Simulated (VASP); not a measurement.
**WC: single point with PBEsol**

WC:

```
W C
1.0
     2.88600    0.00000    0.00000
    -1.44300    2.52447    0.00000
     0.00000    0.00000    2.82900
W C
1 1
Cartesian
  0.0000 0.0000 0.0000
  1.4430 0.8415 1.4145
```

This cell differs from its parent crystal: strain -0.0050 x Voigt [1, -1, 0, 0, 0, 0].

```yaml
Program: VASP 6.6.1
Task: single point
Functional: PBEsol
Potentials_or_basis: VASP PAW PBE potentials, release 64 (W_sv, C)
Cutoff: 520 eV
k_mesh: 18 × 18 × 16
Occupations: gaussian, width 0.15 eV
Spin: no spin polarisation
Dipole_correction: no
Further_INCAR_settings: ALGO = Normal; EDIFF = 1e-06; NBANDS = 16
```

```
Pressure               : 0.6 GPa
Largest force          : 0.058 eV/Å
Band gap on the k mesh : zero (bands 9 and 10 overlap by 1.18 eV)
```

Forces on the atoms (eV/Å):
```
W    0.000 -0.058  0.000
C    0.000  0.058  0.000
```

Stress tensor (GPa, compression positive):
```
 3.06  0.00  0.00
 0.00 -2.15  0.00
 0.00  0.00  0.74
```

Levels at points of the mesh, in eV from the Fermi level:
```
           k point  band 5  band 6  band 7  band 8  band 9  band 10  band 11  band 12  band 13  band 14
(0.00, 0.00, 0.00)  -14.48   -4.37   -3.45   -3.28    0.12     3.24     3.28     5.64     5.74     6.45
(0.50, 0.00, 0.00)  -11.07   -7.07   -3.64   -3.61   -0.48     2.33     4.55     4.97     6.90     9.74
(0.00, 0.50, 0.00)  -11.12   -7.09   -3.65   -3.64   -0.39     2.41     4.56     4.93     6.93     9.72
(0.00, 0.00, 0.50)  -10.36   -8.72   -2.06   -2.01   -0.70    -0.51     3.73     4.48     4.61    10.01
(0.50, 0.00, 0.50)  -11.29   -6.51   -4.40   -4.19    0.34     4.49     5.39     6.71     9.29    10.26
(0.00, 0.50, 0.50)  -11.31   -6.51   -4.28   -4.20    0.23     4.45     5.35     6.76     9.27    10.11
```

It took 88 s on 1 thread of Intel(R) Xeon(R) Platinum 8488C (Sapphire Rapids) (shared host), peak memory 0.36 GiB.

Caveat: the cell differs from its parent crystal (strain -0.0050 x Voigt [1, -1, 0, 0, 0, 0]); the stress differs along the axes, from -2 to 3 GPa; the PAW data sets were made with another functional, which shifts forces and pressure a little; spin-orbit coupling is left out, which moves the levels of the heavy elements.
